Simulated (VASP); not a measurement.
A run of VASP 6.6.1 is set up as follows.

The input INCAR:

```
SYSTEM = Be2Co
  ALGO = Normal
  EDIFF = 1E-6
  ENCUT = 600
  GGA = PE
  GGA_COMPAT = .False.
  ISIF = 2
  ISMEAR = 0
  LASPH = .True.
  LCHARG = .False.
  LREAL = .False.
  LWAVE = .False.
  NBANDS = 14
  NELM = 120
  PREC = Accurate
  SIGMA = 0.1
```

Contents of KPOINTS:

```
k-points
0
Gamma
  18 18 20
  0 0 0
```

Contents of POSCAR:

```
Be2Co
1.0
    3.5007921873      0.0000000000      0.0000000000
   -1.7503960936      3.0317749675      0.0000000000
    0.0000000000      0.0000000000      2.3907814476
Be Co
2 1
Direct
    0.3333333333      0.6666666667      0.0000000000
    0.6666666667      0.3333333333      0.0000000000
    0.0000000000      0.0000000000      0.5000000000
```

Potentials or basis: VASP PAW PBE potentials, release 64 (Be, Co).

Launch:

```sh
$ cat potpaw_PBE.64/Be/POTCAR potpaw_PBE.64/Co/POTCAR > POTCAR
$ mpirun -np 1 vasp_std > vasp.out
```

Task: What does it give for the pressure?

Result: 0.2 GPa.

Task: What does it give for the band gap on the k mesh?

Result: Zero (an odd number of electrons rules out a gap without spin polarisation).

Caveat: the run has no spin polarisation. Spin polarisation is off, so any magnetic state and its effect on volume and gap are missing.

Time and hardware: the PBE single point behind this (3 atoms in its input) took 85 s of wall time on one MPI rank of Intel Xeon 8481C. The host was shared with other jobs, which can slow a run.
